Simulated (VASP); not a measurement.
# AlN in VASP: notebook

Runs on AlN. Level: LDA. Tasks: single point.

Program: VASP 6.6.1. These are calculated values, not measurements. Logs are shortened: lines on timing, memory, paths and dates and some standing lists are left out, and cuts for length are marked.

## (1) The cell of the first run

The cell holds a slab with vacuum, 2 atoms: a = 3.245 Å, b = 3.245 Å, c = 28.000 Å, α = 90.00°, β = 90.00°, γ = 120.00°.

## (2) Single point, LDA

File INCAR:

```
ALGO = Normal
DIPOL = 0.5 0.5 0.500
EDIFF = 1E-6
ENCUT = 520
GGA_COMPAT = False
IDIPOL = 3
ISIF = 2
ISMEAR = 0
LASPH = True
LCHARG = True
LDIPOL = True
LELF = True
LREAL = False
LVACPOTAV = True
LVHAR = True
LWAVE = False
NBANDS = 11
NELM = 120
NELMDL = -8
PREC = Accurate
SIGMA = 0.02
```

File KPOINTS:

```
k-points
0
Gamma
  9 9 1
```

File POSCAR:

```
AlN
1.0
    3.2450000000      0.0000000000      0.0000000000
   -1.6225000000      2.8102524353      0.0000000000
    0.0000000000      0.0000000000     28.0000000000
Al N
1 1
Direct
    0.3333333333      0.6666666667      0.5178571429
    0.6666666667      0.3333333333      0.4821428571
```

Potentials or basis: VASP PAW LDA potentials, release 64 (Al, N).

Started as:

```sh
$ cat potpaw_LDA.64/Al/POTCAR potpaw_LDA.64/N/POTCAR > POTCAR
$ mpirun -np 1 vasp_std > vasp.out
```

OUTCAR:

```text
EDIFF = 1E-6
   ENCUT = 520
   ISIF = 2
   ISMEAR = 0
   LASPH = True
   LREAL = False
   NELM = 120
   NELMDL = -8
   PREC = Accurate

 ion  position               nearest neighbor table
   1  0.333  0.667  0.518-   2 2.12   2 2.12   2 2.12
   2  0.667  0.333  0.482-   1 2.12   1 2.12   1 2.12

  LATTYP: Found a hexagonal cell.
 ALAT       =     3.2450000000
 C/A-ratio  =     8.6286594761

  Lattice vectors:

 A1 = (   3.2450000000,   0.0000000000,   0.0000000000)
 A2 = (  -1.6225000000,   2.8102524353,   0.0000000000)
 A3 = (   0.0000000000,   0.0000000000,  28.0000000000)

Analysis of symmetry for initial positions (statically):
=====================================================================
 Subroutine PRICEL returns:
 Original cell was already a primitive cell.

 Routine SETGRP: Setting up the symmetry group for a
 hexagonal supercell.

 Subroutine GETGRP returns: Found  6 space group operations
 (whereof  6 operations were pure point group operations)
 out of a pool of 24 trial point group operations.

The static configuration has the point symmetry C_3v.

Analysis of symmetry for dynamics (positions and initial velocities):
=====================================================================
 Subroutine PRICEL returns:
 Original cell was already a primitive cell.

 Routine SETGRP: Setting up the symmetry group for a
 hexagonal supercell.

 Subroutine GETGRP returns: Found  6 space group operations
 (whereof  6 operations were pure point group operations)
 out of a pool of 24 trial point group operations.

The dynamic configuration has the point symmetry C_3v.

 Subroutine INISYM returns: Found  6 space group operations
 (whereof  6 operations are pure point group operations),
 and found     1 'primitive' translations

----------------------------------------------------------------------------------------

                                     Primitive cell

  volume of cell :     255.3395

  direct lattice vectors                    reciprocal lattice vectors
     3.245000000  0.000000000  0.000000000     0.308166410  0.177919960  0.000000000
    -1.622500000  2.810252435  0.000000000     0.000000000  0.355839919  0.000000000
     0.000000000  0.000000000 28.000000000     0.000000000  0.000000000  0.035714286

  length of vectors
     3.245000000  3.245000000 28.000000000     0.355839919  0.355839919  0.035714286

  position of ions in fractional coordinates (direct lattice)
     0.333333333  0.666666667  0.517857143
     0.666666667  0.333333333  0.482142857

  ion indices of the primitive-cell ions
   primitive index   ion index
                 1           1
                 2           2

----------------------------------------------------------------------------------------

 KPOINTS: k-points

Automatic generation of k-mesh.
 Grid dimensions read from file:
 generate k-points for:    9    9    1

 Generating k-lattice:

  Cartesian coordinates                     Fractional coordinates (reciprocal lattice)
     0.034240712  0.019768884  0.000000000     0.111111111  0.000000000  0.000000000
     0.000000000  0.039537769  0.000000000     0.000000000  0.111111111  0.000000000
     0.000000000  0.000000000  0.035714286     0.000000000  0.000000000  1.000000000

  Length of vectors
     0.039537769  0.039537769  0.035714286

  Shift w.r.t. Gamma in fractional coordinates (k-lattice)
     0.000000000  0.000000000  0.000000000

 Subroutine IBZKPT returns following result:
 ===========================================

 Found     12 irreducible k-points:

 Following reciprocal coordinates:
            Coordinates               Weight
  0.000000  0.000000  0.000000      1.000000
  0.111111  0.000000  0.000000      6.000000
  0.222222  0.000000  0.000000      6.000000
  0.333333  0.000000  0.000000      6.000000
  0.444444  0.000000  0.000000      6.000000
  0.111111  0.111111  0.000000      6.000000
  0.222222  0.111111  0.000000     12.000000
  0.333333  0.111111  0.000000     12.000000
  0.444444  0.111111  0.000000      6.000000
  0.222222  0.222222  0.000000      6.000000
  0.333333  0.222222  0.000000     12.000000
  0.333333  0.333333  0.000000      2.000000
   k-points           NKPTS =     12   k-points in BZ     NKDIM =     12   number of bands    NBANDS=     11
   number of dos      NEDOS =    301   number of ions     NIONS =      2
   total plane-waves  NPLWV = 120960
   dimension x,y,z NGX =    24 NGY =   24 NGZ =  210
   dimension x,y,z NGXF=    48 NGYF=   48 NGZF=  420
   ions per type =               1   1
   NGX,Y,Z   is equivalent  to a cutoff of  12.30, 12.30, 12.47 a.u.
   NGXF,Y,Z  is equivalent  to a cutoff of  24.59, 24.59, 24.94 a.u.
 SYSTEM =  unknown system
   PREC   = accura    normal or accurate (medium, high low for compatibility)
   ISTART =      0    job   : 0-new  1-cont  2-samecut
   ICHARG =      2    charge: 1-file 2-atom 10-const
   ISPIN  =      1    spin polarized calculation?
   LNONCOLLINEAR =      F non collinear calculations
   LSORBIT =      F    spin-orbit coupling
   LASPH  =      T    aspherical Exc in radial PAW
   ENCUT  =  520.0 eV  38.22 Ry    6.18 a.u.   6.03  6.03 52.06*2*pi/ulx,y,z
   NELM   =    120;   NELMIN=  2; NELMDL= -8     # of ELM steps
   EDIFF  = 0.1E-05   stopping-criterion for ELM
   LREAL  =      F    real-space projection
   EDIFFG = 0.1E-04   stopping-criterion for IOM
   NSW    =      0    number of steps for IOM
   IBRION =     -1    ionic relax: 0-MD 1-quasi-New 2-CG
   NFREE  =      0    steps in history (QN), initial steepest desc. (CG)
   ISIF   =      2    stress and relaxation
   ISYM   =      2    0-nonsym 1-usesym 2-fastsym
   POTIM  = 0.5000    time-step for ionic-motion
   TEBEG  =    0.0;   TEEND  =   0.0 temperature during run
   PSTRESS=    0.0 pullay stress
   NELECT =       8.0000    total number of electrons
   NUPDOWN=      -1.0000    fix difference up-down
   EMIN   =  10.00;   EMAX   =-10.00  energy-range for DOS
   EFERMI =   0.00;   METHOD = LEGACY
   ISMEAR =     0;   SIGMA  =   0.02  broadening in eV -4-tet -1-fermi 0-gaus
   EFERMI_NEDOS =   21; number of points for ismear=-14 and -15
   IALGO  =     38    algorithm
   IMIX   =      4    mixing-type and parameters
     AMIX     =   0.40;   BMIX     =  1.00
     AMIX_MAG =   1.60;   BMIX_MAG =  1.00
  volume/ion in A,a.u.               =     127.67       861.56
  Fermi-wavevector in a.u.,A,eV,Ry     =   0.516098  0.975284  3.624008  0.266357
  Thomas-Fermi vector in A             =   1.531863
   LORBIT       =      0    0 simple, 1 ext, 2 COOP (PROOUT), +10 PAW based schemes
   GGA     = CA    functional components
   LHFCALC =     F    Hartree Fock is set to
   AEXX    =    0.0000 exact exchange contribution
   IVDW    =     0    specifies the selected vdW correction
   LEPSILON=     F    determine dielectric tensor
   LRPA    =     F    only Hartree local field effects (RPA)
 non-spin polarized calculation
 Gauss-broadening in eV      SIGMA  =   0.02
  energy-cutoff  :      520.00
  volume of cell :      255.34
 maximum number of plane-waves:      6942
   NGX = 13   NGY = 13   NGZ =105

 number of electron       7.9999998 magnetization

 dipolmoment           0.000000      0.000000     -0.216824 electrons x Angstroem

 Free energy of the ion-electron system (eV)
  ---------------------------------------------------
  ext. energy  EPLUGINS =         0.00000000
  ---------------------------------------------------
  free energy    TOTEN  =       -11.57704642 eV

  energy without entropy =      -11.57676781  energy(sigma->0) =      -11.57690711

 E-fermi :  -4.1816     XC(G=0):  -1.6802

 val. band max:       -4.1816434852   @ k =   0.0000   0.0000   0.0000
 cond. band min:      -4.1816426895   @ k =   0.0000   0.0000   0.0000
 fundamental gap:      0.0000007956
 Fermi energy:        -4.1816430889

 k-point     1 :       0.0000    0.0000    0.0000
  band No.  band energies     occupation
      1     -17.2650      2.00000
      2      -8.6939      2.00000
      3      -4.2896      2.00000
      4      -4.1816      1.00002
      5      -4.1816      0.99998
      6      -1.4256      0.00000
      7      -0.7635      0.00000
      8       0.0641      0.00000
      9       1.0732      0.00000
     10       2.1101      0.00000
     11       3.0380      0.00000

 k-point     2 :       0.1111    0.0000    0.0000
  band No.  band energies     occupation
      1     -17.1546      2.00000
      2      -8.5463      2.00000
      3      -4.8229      2.00000
      4      -4.2906      2.00000
      5      -4.1034      0.00000
      6      -1.1677      0.00000
      7      -0.5148      0.00000
      8       0.3452      0.00000
      9       1.4076      0.00000
     10       2.4059      0.00000
     11       3.2372      0.00000

 k-point     3 :       0.2222    0.0000    0.0000
  band No.  band energies     occupation
      1     -16.8538      2.00000
      2      -8.1856      2.00000
      3      -5.8714      2.00000
      4      -4.5486      2.00000
      5      -3.8237      0.00000
      6      -0.4887      0.00000
      7       0.1871      0.00000
      8       1.0649      0.00000
      9       1.8705      0.00000
     10       2.2832      0.00000
     11       3.3420      0.00000

 k-point     4 :       0.3333    0.0000    0.0000
  band No.  band energies     occupation
      1     -16.4652      2.00000
      2      -8.0900      2.00000
      3      -6.3577      2.00000
      4      -4.8162      2.00000
      5      -3.5002      0.00000
      6      -0.0236      0.00000
      7       0.5967      0.00000
      8       1.3269      0.00000
      9       2.1581      0.00000
     10       3.2150      0.00000
     11       4.1063      0.00000

 k-point     5 :       0.4444    0.0000    0.0000
  band No.  band energies     occupation
      1     -16.1747      2.00000
      2      -8.4645      2.00000
      3      -5.9656      2.00000
      4      -4.9785      2.00000
      5      -3.3269      0.00000
      6      -1.3154      0.00000
      7       1.9468      0.00000
      8       2.8383      0.00000
      9       3.2155      0.00000
     10       3.7976      0.00000
     11       4.2285      0.00000

 k-point     6 :       0.1111    0.1111    0.0000
  band No.  band energies     occupation
      1     -16.9485      2.00000
      2      -8.2862      2.00000
      3      -5.5443      2.00000
      4      -4.5606      2.00000
      5      -3.9058      0.00000
      6      -0.7062      0.00000
      7      -0.0425      0.00000
      8       0.8394      0.00000
      9       1.9613      0.00000
     10       2.7722      0.00000
     11       3.1003      0.00000

 k-point     7 :       0.2222    0.1111    0.0000
  band No.  band energies     occupation
      1     -16.6003      2.00000
      2      -8.0002      2.00000
      3      -6.2206      2.00000
      4      -4.9951      2.00000
      5      -3.5935      0.00000
      6       0.1526      0.00000
      7       0.8681      0.00000
      8       1.0670      0.00000
      9       1.7429      0.00000
     10       2.8729      0.00000
     11       3.3125      0.00000

 k-point     8 :       0.3333    0.1111    0.0000
  band No.  band energies     occupation
      1     -16.2511      2.00000
      2      -8.1987      2.00000
      3      -6.1174      2.00000
      4      -5.3163      2.00000
      5      -3.3147      0.00000
      6      -0.6137      0.00000
      7       1.3962      0.00000
      8       2.2083      0.00000
      9       2.7224      0.00000
     10       3.2399      0.00000
     11       4.1197      0.00000

 k-point     9 :       0.4444    0.1111    0.0000
  band No.  band energies     occupation
      1     -16.0986      2.00000
      2      -8.4122      2.00000
      3      -5.8804      2.00000
      4      -5.3718      2.00000
      5      -3.2086      0.00000
      6      -1.3481      0.00000
      7       2.2757      0.00000
      8       3.1051      0.00000
      9       3.4367      0.00000
     10       4.0267      0.00000
     11       4.0840      0.00000

 k-point    10 :       0.2222    0.2222    0.0000
  band No.  band energies     occupation
      1     -16.2834      2.00000
      2      -7.9871      2.00000
      3      -6.0423      2.00000
      4      -5.7896      2.00000
      5      -3.2988      0.00000
      6       0.1527      0.00000
      7       1.0816      0.00000
      8       1.7964      0.00000
      9       2.1383      0.00000
     10       2.9533      0.00000
     11       4.0910      0.00000

 k-point    11 :       0.3333    0.2222    0.0000
  band No.  band energies     occupation
      1     -16.0560      2.00000
      2      -8.0551      2.00000
      3      -6.4142      2.00000
      4      -5.5875      2.00000
      5      -2.9992      0.00000
      6      -0.9130      0.00000
      7       1.1037      0.00000
      8       2.8642      0.00000
      9       3.6528      0.00000
     10       4.4379      0.00000
     11       4.6234      0.00000

 k-point    12 :       0.3333    0.3333    0.0000
  band No.  band energies     occupation
      1     -15.9773      2.00000
      2      -7.7207      2.00000
      3      -7.0818      2.00000
      4      -5.4216      2.00000
      5      -2.7113      0.00000
      6      -1.1279      0.00000
      7       0.4977      0.00000
      8       4.3205      0.00000
      9       4.3776      0.00000
     10       4.8826      0.00000
     11       5.4218      0.00000

------------------------ aborting loop because EDIFF is reached ----------------------------------------

  FORCE on cell =-STRESS in cart. coord.  units (eV):
  Direction    XX          YY          ZZ          XY          YZ          ZX
  --------------------------------------------------------------------------------------
  -------------------------------------------------------------------------------------
  Total       -4.2988542     -4.2988542     -6.2420381      0.0000000     -0.0000000      0.0000000
  in kB      -26.9739927    -26.9739927    -39.1668759      0.0000000     -0.0000000      0.0000000
  external PRESSURE =     -31.0382871 kB  Pullay stress =       0.0000000 kB

 VOLUME and BASIS-vectors are now :
 -----------------------------------------------------------------------------
  energy-cutoff  :      520.00
  volume of cell :      255.34
      direct lattice vectors                 reciprocal lattice vectors
     3.245000000  0.000000000  0.000000000     0.308166410  0.177919960  0.000000000
    -1.622500000  2.810252435  0.000000000     0.000000000  0.355839919  0.000000000
     0.000000000  0.000000000 28.000000000     0.000000000  0.000000000  0.035714286

 POSITION                                       TOTAL-FORCE (eV/Angst)
 -----------------------------------------------------------------------------------
     -0.00000      1.87350     14.50000        -0.000000      0.000000     -6.245925
      1.62250      0.93675     13.50000         0.000000     -0.000000      6.245925
 -----------------------------------------------------------------------------------
    total drift:                               -0.000000      0.000000      0.000023

  FREE ENERGIE OF THE ION-ELECTRON SYSTEM (eV)
  ---------------------------------------------------
  free  energy   TOTEN  =       -11.5770464174 eV

  energy  without entropy=      -11.5767678051  energy(sigma->0) =      -11.57690711

 vacuum level on the upper side and lower side of the slab        -1.124         3.178
```

Run time: 57 s. Hardware: 1 thread of Intel Xeon 8481C, shared host; peak memory 0.27 GiB.

Results:

```yaml
Free_energy: -11.5770 eV
Largest_force: 6.246 eV/Å
Band_gap_on_the_k_mesh: zero (filled and empty bands touch)
```

Forces on the atoms (eV/Å):
```
Al   0.000  0.000 -6.246
N    0.000  0.000  6.246
```

Levels at points of the mesh, in eV from the Fermi level:
| k point | band 1 | band 2 | band 3 | band 4 | band 5 | band 6 | band 7 | band 8 | band 9 |
| --- | --- | --- | --- | --- | --- | --- | --- | --- | --- |
| (0.00, 0.00, 0.00) | -13.08 | -4.51 | -0.11 | 0.00 | 0.00 | 2.76 | 3.42 | 4.25 | 5.25 |

(Part 1 of 2 ends here.)
